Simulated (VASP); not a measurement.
# Pd3F7 (Cmmm) in VASP: further runs, part 2 of 2

VASP 6.6.1.

### Step 4. Relaxation of cell and atoms, PBE

This run uses another cell than the first one, of 15.79 Å³/atom.

File INCAR:

```
PREC = Accurate
ENCUT = 600
EDIFF = 1E-7
ISMEAR = 0
SIGMA = 0.1
LREAL = F
LASPH = T
NELM = 80
ALGO = Normal
ISIF = 3
LWAVE = F
LCHARG = F
GGA = PE
IBRION = 2
NSW = 90
EDIFFG = -0.04
```

File KPOINTS:

```
Automatic mesh
0
Gamma
  4 4 4
```

File POSCAR:

```
Pd3F7
1.0
    2.8264760867     -6.8881099362      0.0000000000
    2.8264760867      6.8881099362      0.0000000000
    0.0000000000      0.0000000000      4.0540533527
Pd F
3 7
Direct
    0.0000000000      0.0000000000      0.0000000000
    0.5000000000      0.0000000000      0.0000000000
    0.0000000000      0.5000000000      0.0000000000
    0.0000000000      0.0000000000      0.5000000000
    0.3544404025      0.1470538529      0.0000000000
    0.6455595975      0.8529461471      0.0000000000
    0.1470538529      0.3544404025      0.0000000000
    0.8529461471      0.6455595975      0.0000000000
    0.5000000000      0.0000000000      0.5000000000
    0.0000000000      0.5000000000      0.5000000000
```

Potentials or basis: VASP PAW PBE potentials, release 64 (Pd, F).

Run with:

```console
> cat potpaw_PBE.64/Pd/POTCAR potpaw_PBE.64/F/POTCAR > POTCAR
> mpirun -np 1 vasp_std > vasp.out
```

OUTCAR:

```text
PREC = Accurate
   ENCUT = 600
   EDIFF = 1E-7
   ISMEAR = 0
   LREAL = F
   LASPH = T
   NELM = 80
   ISIF = 3
   GGA = PE
   IBRION = 2
   NSW = 90
   EDIFFG = -0.04

 ion  position               nearest neighbor table
   1  0.000  0.000  0.000-   5 2.01   6 2.01   7 2.01   8 2.01   4 2.03   4 2.03
   2  0.500  0.000  0.000-   5 2.02   6 2.02   9 2.03   9 2.03   3 2.83   3 2.83
   3  0.000  0.500  0.000-   7 2.02   8 2.02  10 2.03  10 2.03   2 2.83   2 2.83
   4  0.000  0.000  0.500-   1 2.03   1 2.03
   5  0.354  0.147  0.000-   1 2.01   2 2.02
   6  0.646  0.853  0.000-   1 2.01   2 2.02
   7  0.147  0.354  0.000-   1 2.01   3 2.02
   8  0.853  0.646  0.000-   1 2.01   3 2.02
   9  0.500  0.000  0.500-   2 2.03   2 2.03
  10  0.000  0.500  0.500-   3 2.03   3 2.03

  LATTYP: Found a base centered orthorhombic cell.
 ALAT       =     5.6529521734
 B/A-ratio  =     2.4369956529
 C/A-ratio  =     0.7171568463

  Lattice vectors:

 A1 = (   2.8264760867,  -6.8881099362,   0.0000000000)
 A2 = (   2.8264760867,   6.8881099362,   0.0000000000)
 A3 = (   0.0000000000,   0.0000000000,   4.0540533527)

Analysis of symmetry for initial positions (statically):
=====================================================================
 Subroutine PRICEL returns:
 Original cell was already a primitive cell.

 Routine SETGRP: Setting up the symmetry group for a
 base centered orthorhombic supercell.

 Subroutine GETGRP returns: Found  8 space group operations
 (whereof  8 operations were pure point group operations)
 out of a pool of  8 trial point group operations.

The static configuration has the point symmetry D_2h.

Analysis of symmetry for dynamics (positions and initial velocities):
=====================================================================
 Subroutine PRICEL returns:
 Original cell was already a primitive cell.

 Routine SETGRP: Setting up the symmetry group for a
 base centered orthorhombic supercell.

 Subroutine GETGRP returns: Found  8 space group operations
[... 122 lines left out ...]
   ISYM   =      2    0-nonsym 1-usesym 2-fastsym
   POTIM  = 0.5000    time-step for ionic-motion
   TEBEG  =    0.0;   TEEND  =   0.0 temperature during run
   PSTRESS=    0.0 pullay stress
   NELECT =      79.0000    total number of electrons
   NUPDOWN=      -1.0000    fix difference up-down
   EMIN   =  10.00;   EMAX   =-10.00  energy-range for DOS
   EFERMI =   0.00;   METHOD = LEGACY
   ISMEAR =     0;   SIGMA  =   0.10  broadening in eV -4-tet -1-fermi 0-gaus
   EFERMI_NEDOS =   21; number of points for ismear=-14 and -15
   IALGO  =     38    algorithm
   IMIX   =      4    mixing-type and parameters
     AMIX     =   0.40;   BMIX     =  1.00
     AMIX_MAG =   1.60;   BMIX_MAG =  1.00
  volume/ion in A,a.u.               =      15.79       106.53
  Fermi-wavevector in a.u.,A,eV,Ry     =   1.299757  2.456185 22.985259  1.689369
  Thomas-Fermi vector in A             =   2.431000
   LORBIT       =      0    0 simple, 1 ext, 2 COOP (PROOUT), +10 PAW based schemes
   GGA     = PE    functional components
   LHFCALC =     F    Hartree Fock is set to
   AEXX    =    0.0000 exact exchange contribution
   IVDW    =     0    specifies the selected vdW correction
   LEPSILON=     F    determine dielectric tensor
   LRPA    =     F    only Hartree local field effects (RPA)
 conjugate gradient relaxation of ions
 non-spin polarized calculation
 Gauss-broadening in eV      SIGMA  =   0.10
  energy-cutoff  :      600.00
  volume of cell :      157.86
 maximum number of plane-waves:      5324
   NGX = 29   NGY = 29   NGZ = 17

--------------------------------------- Ionic step        1  -------------------------------------------

 number of electron      79.0000029 magnetization

 Free energy of the ion-electron system (eV)
  ---------------------------------------------------
  ext. energy  EPLUGINS =         0.00000000
  ---------------------------------------------------
  free energy    TOTEN  =       -40.23482160 eV

  energy without entropy =      -40.21477484  energy(sigma->0) =      -40.22479822

------------------------ aborting loop because EDIFF is reached ----------------------------------------

  FORCE on cell =-STRESS in cart. coord.  units (eV):
  Direction    XX          YY          ZZ          XY          YZ          ZX
  --------------------------------------------------------------------------------------
  -------------------------------------------------------------------------------------
  Total        0.9481467     -0.4509638     -0.5597885      0.0000000      0.0000000      0.0000000
  in kB        9.6232387     -4.5770684     -5.6815877      0.0000000      0.0000000      0.0000000
  external PRESSURE =      -0.2118058 kB  Pullay stress =       0.0000000 kB
[... 251 lines left out ...]
--------------------------------------- Ionic step        7  -------------------------------------------

 number of electron      79.0000026 magnetization

 Free energy of the ion-electron system (eV)
  ---------------------------------------------------
  ext. energy  EPLUGINS =         0.00000000
  ---------------------------------------------------
  free energy    TOTEN  =       -40.24646301 eV

  energy without entropy =      -40.22410359  energy(sigma->0) =      -40.23528330

 E-fermi :   0.4338     XC(G=0):  -8.9253

 val. band max:        0.3990367925   @ k =   0.2500   0.2500   0.0000
 cond. band min:       0.4556723657   @ k =   0.0000   0.0000   0.2500
 fundamental gap:      0.0566355731
 Fermi energy:         0.4338265709

 k-point     1 :       0.0000    0.0000    0.0000
  band No.  band energies     occupation
      1     -22.7292      2.00000
      2     -22.4659      2.00000
      3     -22.3521      2.00000
      4     -22.2830      2.00000
      5     -22.1804      2.00000
      6     -22.0031      2.00000
[... 1076 lines left out ...]
  FREE ENERGIE OF THE ION-ELECTRON SYSTEM (eV)
  ---------------------------------------------------
  free  energy   TOTEN  =       -40.2464630138 eV

  energy  without entropy=      -40.2241035917  energy(sigma->0) =      -40.23528330

 reached required accuracy - stopping structural energy minimisation
```

OSZICAR:

```text
N       E                     dE             d eps       ncg     rms          rms(c)
DAV:   1     0.702955633516E+03    0.70296E+03   -0.46467E+04  1974   0.178E+03
DAV:   2     0.391921373519E+01   -0.69904E+03   -0.66343E+03  2200   0.412E+02
DAV:   3    -0.478372364216E+02   -0.51756E+02   -0.51025E+02  2205   0.115E+02
DAV:   4    -0.485843723472E+02   -0.74714E+00   -0.74640E+00  2166   0.149E+01
[... 77 lines left out ...]
DAV:   4    -0.402465034013E+02    0.12673E-04   -0.48078E-04  2128   0.144E-01    0.933E-02
DAV:   5    -0.402464643611E+02    0.39040E-04   -0.11757E-04  2135   0.654E-02    0.197E-02
DAV:   6    -0.402464634389E+02    0.92224E-06   -0.48179E-06  2218   0.149E-02    0.148E-02
DAV:   7    -0.402464630415E+02    0.39733E-06   -0.24424E-06  2156   0.115E-02    0.284E-03
DAV:   8    -0.402464630138E+02    0.27714E-07   -0.11564E-07  1242   0.271E-03
   7 F= -.40246463E+02 E0= -.40235283E+02  d E =-.144552E-02
```

It took 10 min on 1 thread of Intel Xeon 6975P-C (Granite Rapids), shared host; peak memory 0.43 GiB.

Results:

```yaml
Free_energy: -40.2465 eV
Relaxed_volume: 15.88 Å³/atom
Relaxed_cell: a = 7.401 Å, b = 7.401 Å, c = 4.048 Å, α = 90.00°, β = 90.00°, γ = 134.26°
Space_group_after_relaxing_to_0.1_Å: Cmmm (No. 65)
Energy_gained_by_relaxing: 1.2 meV/atom
Ionic_steps: 7
Pressure_after_relaxing: 0.1 GPa
Largest_force_after_relaxing: 0.033 eV/Å
Band_gap_on_the_k_mesh: zero (an odd number of electrons rules out a gap without spin polarisation)
```

Forces on the atoms (eV/Å):
```
Pd   0.000  0.000  0.000
Pd   0.000  0.000  0.000
Pd   0.000  0.000  0.000
F    0.000  0.000  0.000
F    0.000  0.033  0.000
F    0.000 -0.033  0.000
F    0.000 -0.033  0.000
F    0.000  0.033  0.000
F    0.000  0.000  0.000
F    0.000  0.000  0.000
```

Stress tensor (GPa, compression positive):
```
 0.01  0.00  0.00
 0.00  0.21  0.00
 0.00  0.00 -0.07
```

Step by step:
```tsv
step	energy change (eV)	largest force (eV/Å)	pressure (GPa)	volume (Å³)
1	0.0000	0.0591	-0.02	157.86
2	-0.0054	0.0502	0.22	157.81
3	-0.0066	0.0635	0.41	157.77
4	-0.0099	0.0637	-0.03	158.68
5	-0.0102	0.0687	-0.21	159.06
6	-0.0115	0.0428	-0.03	158.89
7	-0.0116	0.0326	0.05	158.80
```

Final structure:
```xyz
10
Lattice="2.8762 -6.8191 0.0000 2.8762 6.8191 0.0000 0.0000 0.0000 4.0484" Properties=species:S:1:pos:R:3 pbc="T T T"
Pd    0.0000    0.0000    0.0000
Pd    1.4381   -3.4095    0.0000
Pd    1.4381    3.4095    0.0000
F     0.0000    0.0000    2.0242
F     1.4494   -1.4020    0.0000
F     4.3031    1.4020    0.0000
F     1.4494    1.4020    0.0000
F     4.3031   -1.4020    0.0000
F     1.4381   -3.4095    2.0242
F     1.4381    3.4095    2.0242
```

Levels at points of the mesh, in eV from the Fermi level:
```
           k point  band 35  band 36  band 37  band 38  band 39  band 40  band 41  band 42  band 43  band 44
(0.00, 0.00, 0.00)    -1.43    -1.22    -1.04    -1.03    -0.94    -0.65    -0.12     0.03     1.43     3.70
(0.50, 0.00, 0.00)    -1.70    -1.67    -1.29    -1.26    -1.04    -0.99    -0.21    -0.09     0.58     4.89
(0.50, 0.50, 0.00)    -1.35    -1.28    -1.25    -1.19    -0.84    -0.64    -0.20     0.47     0.53     4.50
(0.00, 0.00, 0.50)    -0.74    -0.41    -0.34    -0.12     0.02     0.81     0.99     2.21     2.33     5.72
(0.50, 0.00, 0.50)    -1.10    -0.48    -0.46    -0.42    -0.36     0.13     1.28     1.77     2.25     6.55
(0.50, 0.50, 0.50)    -0.74    -0.51    -0.41    -0.13     0.44     0.46     1.34     1.84     1.95     5.71
```

Caveat: the k points lie up to 0.39 Å⁻¹ apart in the final cell, too coarse for converged energies and pressures of a metal; an odd number of electrons without spin polarisation forces a metal; a magnetic or distorted state may lie lower.

### Step 5. The runs side by side

```csv
task,spin,cell,k mesh,cutoff (eV),gap on the mesh (eV),pressure (GPa),largest force (eV/Å)
single point,off,"a = 7.433, b = 7.433, c = 4.052 Å, angles 90.0, 90.0, 134.5°, 10 atoms, atomic positions A",4 × 4 × 4,520,none,-0.2,0.04
single point,collinear,"a = 7.445, b = 7.445, c = 4.054 Å, angles 90.0, 90.0, 44.6°, 10 atoms, atomic positions B",2 × 2 × 4,520,none,-0.2,0.04
relaxation of cell and atoms,off,"relaxed from a = 7.445, b = 7.445, c = 4.054 Å, angles 90.0, 90.0, 135.4°, 10 atoms, atomic positions C",4 × 4 × 4,600,none,0.1,0.03
```

Alike in all rows: level PBE; potentials or basis VASP PAW PBE potentials, release 64 (Pd, F); smearing gaussian 0.1 eV.

Caveats: all runs use coarse meshes; an odd number of electrons without spin polarisation forces a metal (at least some runs); a magnetic or distorted state may lie lower (at least some runs).

Total energies depend on the potentials used, so only differences within one code and one set of settings carry meaning.

The gap in the log of VASP goes by the Fermi energy; the results here count the filled bands.